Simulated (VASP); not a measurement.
# TiO2 (P4_2/mnm) in VASP: a series of runs

TiO2 is run at these levels: PBE; tasks: single point, relaxation of cell and atoms.

Program: VASP 6.6.1. These are calculated values, not measurements. Logs are shortened: lines on timing, memory, paths and dates and some standing lists are left out, and cuts for length are marked.

### 1 The cell of the first run

The structure is tetragonal, space group P4_2/mnm (No. 136). Conventional cell: a = 4.645 Å, b = 4.645 Å, c = 2.963 Å, α = 90.00°, β = 90.00°, γ = 90.00°. Ti (site symmetry mmm) has 6 O at 1.96 to 2.00 Å within 2.6 Å. Within 2.6 Å of O (site symmetry m2m) lie 3 Ti at 1.96 to 2.00 Å and 1 O at 2.56 Å.

### 2 Single point, PBE

INCAR reads:

```
SYSTEM = TiO2
PREC = Accurate
ENCUT = 520
EDIFF = 1E-6
ISMEAR = 0
SIGMA = 0.02
LREAL = .False.
LASPH = .True.
NELM = 80
ALGO = Normal
ISIF = 2
LWAVE = .False.
LCHARG = .False.
GGA = PE
NBANDS = 33
```

KPOINTS reads:

```
regular mesh
0
Gamma
  6 6 10
  0 0 0
```

POSCAR reads:

```
TiO2
1.0
    4.6447942500      0.0000000000      0.0000000000
    0.0000000000      4.6447942500      0.0000000000
    0.0000000000      0.0000000000      2.9630694318
Ti O
2 4
Direct
    0.5000000000      0.5000000000      0.5000000000
    0.0000000000      0.0000000000      0.0000000000
    0.1948033029      0.8051966971      0.5000000000
    0.8051966971      0.1948033029      0.5000000000
    0.3051966971      0.3051966971      0.0000000000
    0.6948033029      0.6948033029      0.0000000000
```

Potentials or basis: VASP PAW PBE potentials, release 64 (Ti_sv, O).

Launch:

```sh
> cat potpaw_PBE.64/Ti_sv/POTCAR potpaw_PBE.64/O/POTCAR > POTCAR
> mpirun -np 1 vasp_std > vasp.out
```

OUTCAR:

```text
SYSTEM = TiO2
   PREC = Accurate
   ENCUT = 520
   EDIFF = 1E-6
   ISMEAR = 0
   LREAL = .False.
   LASPH = .True.
   NELM = 80
   ISIF = 2
   GGA = PE

 ion  position               nearest neighbor table
   1  0.500  0.500  0.500-   5 1.96   6 1.96   5 1.96   6 1.96   3 2.00   4 2.00
   2  0.000  0.000  0.000-   3 1.96   4 1.96   3 1.96   4 1.96   5 2.00   6 2.00
   3  0.195  0.805  0.500-   2 1.96   2 1.96   1 2.00
   4  0.805  0.195  0.500-   2 1.96   2 1.96   1 2.00
   5  0.305  0.305  0.000-   1 1.96   1 1.96   2 2.00
   6  0.695  0.695  0.000-   1 1.96   1 1.96   2 2.00

  LATTYP: Found a simple tetragonal cell.
 ALAT       =     4.6447942500
 C/A-ratio  =     0.6379334094

  Lattice vectors:

 A1 = (   4.6447942500,   0.0000000000,   0.0000000000)
 A2 = (   0.0000000000,   4.6447942500,   0.0000000000)
 A3 = (   0.0000000000,   0.0000000000,   2.9630694318)

Analysis of symmetry for initial positions (statically):
=====================================================================
 Subroutine PRICEL returns:
 Original cell was already a primitive cell.

 Routine SETGRP: Setting up the symmetry group for a
 simple tetragonal supercell.

 Subroutine GETGRP returns: Found 16 space group operations
 (whereof  8 operations were pure point group operations)
 out of a pool of 16 trial point group operations.

The static configuration has the point symmetry D_2h.
 The point group associated with its full space group is D_4h.

Analysis of symmetry for dynamics (positions and initial velocities):
=====================================================================
 Subroutine PRICEL returns:
 Original cell was already a primitive cell.

 Routine SETGRP: Setting up the symmetry group for a
 simple tetragonal supercell.

 Subroutine GETGRP returns: Found 16 space group operations
 (whereof  8 operations were pure point group operations)
 out of a pool of 16 trial point group operations.

The dynamic configuration has the point symmetry D_2h.
 The point group associated with its full space group is D_4h.

 Subroutine INISYM returns: Found 16 space group operations
 (whereof  8 operations are pure point group operations),
 and found     1 'primitive' translations

----------------------------------------------------------------------------------------

                                     Primitive cell

  volume of cell :      63.9256

  direct lattice vectors                    reciprocal lattice vectors
     4.644794250  0.000000000  0.000000000     0.215294789  0.000000000  0.000000000
     0.000000000  4.644794250  0.000000000     0.000000000  0.215294789  0.000000000
     0.000000000  0.000000000  2.963069432     0.000000000  0.000000000  0.337487873

  length of vectors
     4.644794250  4.644794250  2.963069432     0.215294789  0.215294789  0.337487873

  position of ions in fractional coordinates (direct lattice)
     0.500000000  0.500000000  0.500000000
     0.000000000  0.000000000  0.000000000
     0.194803303  0.805196697  0.500000000
     0.805196697  0.194803303  0.500000000
     0.305196697  0.305196697  0.000000000
     0.694803303  0.694803303  0.000000000

  ion indices of the primitive-cell ions
   primitive index   ion index
                 1           1
                 2           2
                 3           3
                 4           4
                 5           5
                 6           6

----------------------------------------------------------------------------------------

 KPOINTS: regular mesh

Automatic generation of k-mesh.
 Grid dimensions read from file:
 generate k-points for:    6    6   10

 Generating k-lattice:

  Cartesian coordinates                     Fractional coordinates (reciprocal lattice)
     0.035882465  0.000000000  0.000000000     0.166666667  0.000000000  0.000000000
     0.000000000  0.035882465  0.000000000     0.000000000  0.166666667  0.000000000
     0.000000000  0.000000000  0.033748787     0.000000000  0.000000000  0.100000000

  Length of vectors
     0.035882465  0.035882465  0.033748787

  Shift w.r.t. Gamma in fractional coordinates (k-lattice)
     0.000000000  0.000000000  0.000000000

 Subroutine IBZKPT returns following result:
 ===========================================

 Found     60 irreducible k-points:

 Following reciprocal coordinates:
            Coordinates               Weight
  0.000000  0.000000  0.000000      1.000000
  0.166667  0.000000  0.000000      4.000000
  0.333333  0.000000  0.000000      4.000000
  0.500000  0.000000  0.000000      2.000000
  0.166667  0.166667  0.000000      4.000000
  0.333333  0.166667  0.000000      8.000000
[... 16 lines left out ...]
  0.333333  0.000000  0.200000      8.000000
  0.500000  0.000000  0.200000      4.000000
 [... further k-points ...]
   k-points           NKPTS =     60   k-points in BZ     NKDIM =     60   number of bands    NBANDS=     33
   number of dos      NEDOS =    301   number of ions     NIONS =      6
   total plane-waves  NPLWV =  31104
   dimension x,y,z NGX =    36 NGY =   36 NGZ =   24
   dimension x,y,z NGXF=    72 NGYF=   72 NGZF=   48
   ions per type =               2   4
   NGX,Y,Z   is equivalent  to a cutoff of  12.89, 12.89, 13.47 a.u.
   NGXF,Y,Z  is equivalent  to a cutoff of  25.77, 25.77, 26.93 a.u.
 SYSTEM =  TiO2
   PREC   = accura    normal or accurate (medium, high low for compatibility)
   ISTART =      0    job   : 0-new  1-cont  2-samecut
   ICHARG =      2    charge: 1-file 2-atom 10-const
   ISPIN  =      1    spin polarized calculation?
   LNONCOLLINEAR =      F non collinear calculations
   LSORBIT =      F    spin-orbit coupling
   LASPH  =      T    aspherical Exc in radial PAW
   ENCUT  =  520.0 eV  38.22 Ry    6.18 a.u.   8.64  8.64  5.51*2*pi/ulx,y,z
   NELM   =     80;   NELMIN=  2; NELMDL= -5     # of ELM steps
   EDIFF  = 0.1E-05   stopping-criterion for ELM
   LREAL  =      F    real-space projection
   EDIFFG = 0.1E-04   stopping-criterion for IOM
   NSW    =      0    number of steps for IOM
   IBRION =     -1    ionic relax: 0-MD 1-quasi-New 2-CG
   NFREE  =      0    steps in history (QN), initial steepest desc. (CG)
   ISIF   =      2    stress and relaxation
   ISYM   =      2    0-nonsym 1-usesym 2-fastsym
   POTIM  = 0.5000    time-step for ionic-motion
   TEBEG  =    0.0;   TEEND  =   0.0 temperature during run
   PSTRESS=    0.0 pullay stress
   NELECT =      48.0000    total number of electrons
   NUPDOWN=      -1.0000    fix difference up-down
   EMIN   =  10.00;   EMAX   =-10.00  energy-range for DOS
   EFERMI =   0.00;   METHOD = LEGACY
   ISMEAR =     0;   SIGMA  =   0.02  broadening in eV -4-tet -1-fermi 0-gaus
   EFERMI_NEDOS =   21; number of points for ismear=-14 and -15
   IALGO  =     38    algorithm
   IMIX   =      4    mixing-type and parameters
     AMIX     =   0.40;   BMIX     =  1.00
     AMIX_MAG =   1.60;   BMIX_MAG =  1.00
  volume/ion in A,a.u.               =      10.65        71.90
  Fermi-wavevector in a.u.,A,eV,Ry     =   1.487980  2.811874 30.124432  2.214083
  Thomas-Fermi vector in A             =   2.601072
   LORBIT       =      0    0 simple, 1 ext, 2 COOP (PROOUT), +10 PAW based schemes
   GGA     = PE    functional components
   LHFCALC =     F    Hartree Fock is set to
   AEXX    =    0.0000 exact exchange contribution
   IVDW    =     0    specifies the selected vdW correction
   LEPSILON=     F    determine dielectric tensor
   LRPA    =     F    only Hartree local field effects (RPA)
 non-spin polarized calculation
 Gauss-broadening in eV      SIGMA  =   0.02
  energy-cutoff  :      520.00
  volume of cell :       63.93
 maximum number of plane-waves:      1748
 NGX is ok and might be reduce to    36
   NGX = 17   NGY = 17   NGZ = 11

 number of electron      48.0000020 magnetization

 Free energy of the ion-electron system (eV)
  ---------------------------------------------------
  ext. energy  EPLUGINS =         0.00000000
  ---------------------------------------------------
  free energy    TOTEN  =       -53.67622214 eV

  energy without entropy =      -53.67622214  energy(sigma->0) =      -53.67622214

 E-fermi :   4.6918     XC(G=0): -11.2822

 val. band max:        4.5694647032   @ k =   0.0000   0.0000   0.0000
 cond. band min:       6.4077726861   @ k =   0.0000   0.0000   0.0000
 fundamental gap:      1.8383079830
 Fermi energy:         4.6917991586

 k-point     1 :       0.0000    0.0000    0.0000
  band No.  band energies     occupation
      1     -52.3862      2.00000
      2     -52.3715      2.00000
      3     -28.6729      2.00000
      4     -28.6729      2.00000
      5     -28.5232      2.00000
      6     -28.5232      2.00000
[... 25 lines left out ...]
     32      11.0458      0.00000
     33      11.0459      0.00000

 k-point     2 :       0.1667    0.0000    0.0000
  band No.  band energies     occupation
      1     -52.3853      2.00000
      2     -52.3725      2.00000
      3     -28.6652      2.00000
      4     -28.6645      2.00000
      5     -28.5325      2.00000
      6     -28.5318      2.00000
[... 25 lines left out ...]
     32      10.9603      0.00000
     33      10.9780      0.00000

 k-point     3 :       0.3333    0.0000    0.0000
  band No.  band energies     occupation
      1     -52.3825      2.00000
      2     -52.3751      2.00000
      3     -28.6449      2.00000
      4     -28.6432      2.00000
      5     -28.5555      2.00000
      6     -28.5537      2.00000
[... 25 lines left out ...]
     32      10.7899      0.00000
     33      10.8236      0.00000

 k-point     4 :       0.5000    0.0000    0.0000
  band No.  band energies     occupation
      1     -52.3788      2.00000
      2     -52.3788      2.00000
      3     -28.6281      2.00000
      4     -28.6281      2.00000
      5     -28.5714      2.00000
      6     -28.5714      2.00000
[... 673 lines left out ...]
     32      10.3467      0.00000
     33      10.5626      0.00000

 k-point    23 :       0.3333    0.0000    0.2000
  band No.  band energies     occupation
      1     -52.3685      2.00000
      2     -52.3625      2.00000
      3     -28.6433      2.00000
      4     -28.6250      2.00000
      5     -28.6067      2.00000
      6     -28.5940      2.00000
[... 25 lines left out ...]
     32       9.9568      0.00000
     33      10.5624      0.00000

 k-point    24 :       0.5000    0.0000    0.2000
  band No.  band energies     occupation
      1     -52.3654      2.00000
      2     -52.3654      2.00000
      3     -28.6360      2.00000
      4     -28.6360      2.00000
      5     -28.5903      2.00000
      6     -28.5903      2.00000
[... 25 lines left out ...]
     32       9.7572      0.00000
     33      10.9090      0.00000

 [... further k-points ...]

------------------------ aborting loop because EDIFF is reached ----------------------------------------

  FORCE on cell =-STRESS in cart. coord.  units (eV):
  Direction    XX          YY          ZZ          XY          YZ          ZX
  --------------------------------------------------------------------------------------
  -------------------------------------------------------------------------------------
  Total        0.1910464      0.1910464      0.3735808      0.0000000      0.0000000      0.0000000
  in kB        4.7882273      4.7882273      9.3631138      0.0000000      0.0000000      0.0000000
  external PRESSURE =       6.3131895 kB  Pullay stress =       0.0000000 kB

 VOLUME and BASIS-vectors are now :
 -----------------------------------------------------------------------------
  energy-cutoff  :      520.00
  volume of cell :       63.93
      direct lattice vectors                 reciprocal lattice vectors
     4.644794250  0.000000000  0.000000000     0.215294789  0.000000000  0.000000000
     0.000000000  4.644794250  0.000000000     0.000000000  0.215294789  0.000000000
     0.000000000  0.000000000  2.963069432     0.000000000  0.000000000  0.337487873

 POSITION                                       TOTAL-FORCE (eV/Angst)
 -----------------------------------------------------------------------------------
      2.32240      2.32240      1.48153        -0.000000      0.000000      0.000000
      0.00000      0.00000      0.00000        -0.000000      0.000000      0.000000
      0.90482      3.73997      1.48153         0.025147     -0.025147      0.000000
      3.73997      0.90482      1.48153        -0.025147      0.025147     -0.000000
      1.41758      1.41758      0.00000        -0.025147     -0.025147      0.000000
      3.22722      3.22722      0.00000         0.025147      0.025147     -0.000000
 -----------------------------------------------------------------------------------
    total drift:                                0.000000      0.000000      0.000000

  FREE ENERGIE OF THE ION-ELECTRON SYSTEM (eV)
  ---------------------------------------------------
  free  energy   TOTEN  =       -53.6762221367 eV

  energy  without entropy=      -53.6762221367  energy(sigma->0) =      -53.67622214
```

It took 86 s on 1 thread of AMD EPYC 9R45 (Zen 5), shared host; peak memory 0.2 GiB.

Results:

```
Free energy            : -53.6762 eV
Pressure               : 0.6 GPa
Largest force          : 0.036 eV/Å
Band gap on the k mesh : 1.84 eV
```

Forces on the atoms (eV/Å):
```
Ti   0.000  0.000  0.000
Ti   0.000  0.000  0.000
O    0.025 -0.025  0.000
O   -0.025  0.025  0.000
O   -0.025 -0.025  0.000
O    0.025  0.025  0.000
```

Levels at points of the mesh, in eV from the valence-band top:
```csv
k point,band 22,band 23,band 24,band 25,band 26,band 27
"(0.00, 0.00, 0.00)",-0.43,-0.43,0.00,1.84,2.12,2.40
"(0.50, 0.00, 0.00)",-1.55,-0.71,-0.71,2.49,2.49,2.95
"(0.50, 0.50, 0.00)",-1.24,-1.03,-1.03,1.87,1.87,2.49
"(0.00, 0.00, 0.50)",-2.22,-1.40,-1.40,2.88,2.88,3.15
"(0.50, 0.00, 0.50)",-1.99,-0.98,-0.98,1.88,1.88,3.17
"(0.50, 0.50, 0.50)",-1.21,-0.67,-0.67,2.53,2.53,3.15
```

A k mesh can miss the band edges.

### 3 Relaxation of cell and atoms, PBE

INCAR reads:

```
ALGO = Normal ; EDIFF = 1E-6
EDIFFG = -0.01 ; ENCUT = 600
GGA = PE ; IBRION = 2
ISIF = 3 ; ISMEAR = 0
LASPH = T ; LCHARG = F
LREAL = F ; LWAVE = F
NELM = 60 ; NSW = 80
PREC = Accurate ; SIGMA = 0.02
```

KPOINTS reads:

```
k-points
0
Gamma
  6 6 10
```

POSCAR reads:

```
TiO2
1.0
    4.6446064864      0.0000000000      0.0000000000
    0.0000000000      4.6446064864      0.0000000000
    0.0000000000      0.0000000000      2.9643635156
Ti O
2 4
Direct
    0.5000000000      0.5000000000      0.5000000000
    0.0000000000      0.0000000000      0.0000000000
    0.1947010488      0.8052989512      0.5000000000
    0.8052989512      0.1947010488      0.5000000000
    0.3052989512      0.3052989512      0.0000000000
    0.6947010488      0.6947010488      0.0000000000
```

Potentials or basis: VASP PAW PBE potentials, release 64 (Ti_sv, O).

Launch:

```sh
> cat potpaw_PBE.64/Ti_sv/POTCAR potpaw_PBE.64/O/POTCAR > POTCAR
> mpirun -np 1 vasp_std > vasp.out
```

Run time: 3.2 min. Hardware: 1 thread of AMD EPYC 9R45 (Zen 5), shared host; peak memory 0.23 GiB.

It converged, with:

```yaml
Free_energy: -53.6850 eV
Relaxed_volume: 10.67 Å³/atom
Relaxed_cell: a = 4.645 Å, b = 4.645 Å, c = 2.967 Å, α = 90.00°, β = 90.00°, γ = 90.00°
Space_group_after_relaxing_to_0.1_Å: P4_2/mnm (No. 136)
Energy_gained_by_relaxing: 0.0 meV/atom
Ionic_steps: 4
Pressure_after_relaxing: 0.0 GPa
Band_gap_on_the_k_mesh: 1.83 eV
```

The path:
```
step  energy change (eV)  largest force (eV/Å)  pressure (GPa)  volume (Å³)
   1              0.0000                0.0446            0.35        63.95
   2              0.0000                0.0139           -0.55        64.16
   3             -0.0002                0.0162           -0.12        64.05
   4             -0.0003                0.0020           -0.03        64.01
```

Final structure:
```
Ti O
1.0
     4.64497    0.00000    0.00000
     0.00000    4.64497    0.00000
     0.00000    0.00000    2.96675
Ti O
2 4
Direct
  0.50000 0.50000 0.50000
  0.00000 0.00000 0.00000
  0.19500 0.80500 0.50000
  0.80500 0.19500 0.50000
  0.30500 0.30500 0.00000
  0.69500 0.69500 0.00000
```

Levels at points of the mesh, in eV from the valence-band top:
```tsv
k point	band 22	band 23	band 24	band 25	band 26	band 27
(0.00, 0.00, 0.00)	-0.43	-0.43	0.00	1.83	2.11	2.37
(0.50, 0.00, 0.00)	-1.56	-0.71	-0.71	2.47	2.47	2.93
(0.50, 0.50, 0.00)	-1.25	-1.04	-1.04	1.86	1.86	2.47
(0.00, 0.00, 0.50)	-2.23	-1.40	-1.40	2.87	2.87	3.13
(0.50, 0.00, 0.50)	-1.98	-0.99	-0.99	1.87	1.87	3.15
(0.50, 0.50, 0.50)	-1.21	-0.67	-0.67	2.52	2.52	3.14
```

A k mesh can miss the band edges.
